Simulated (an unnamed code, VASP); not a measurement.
One calculation of KBr, two programs

```
K Br
1.0
     0.00000    3.27498    3.27498
     3.27498    0.00000    3.27498
     3.27498    3.27498    0.00000
K Br
1 1
Direct
  0.00000 0.00000 0.00000
  0.50000 0.50000 0.50000
```

Alike in both runs: functional PBEsol; k mesh 6 × 6 × 6; occupations gaussian, width 0.02 eV; no spin polarisation.

The unnamed code relaxed the structure, and its values are those at the end. VASP's run is a single point on that final structure, the one shown.

|  | VASP | unnamed code |
| --- | --- | --- |
| version | VASP 6.6.1 | unnamed code |
| potentials or method | VASP PAW PBE potentials, release 64 (K_sv, Br) | scalar-relativistic, plane waves, PAW |
| plane-wave cutoff (eV) | 500 | 420 |
| valence electrons in the cell | 16 | 16 |

|  | VASP | unnamed code | unnamed code less VASP |
| --- | --- | --- | --- |
| gap on the k mesh at the Fermi level (eV) | 4.33 | 4.34 | +0.003 |
| least direct gap on the mesh (eV) | 4.33 | 4.34 | +0.003 |
| pressure (GPa) | 0.1 | 0.0 | -0.05 |

VASP's potentials were made for PBE, not for PBEsol. With one functional, cell and mesh, what is left measures potentials, basis and numerics.
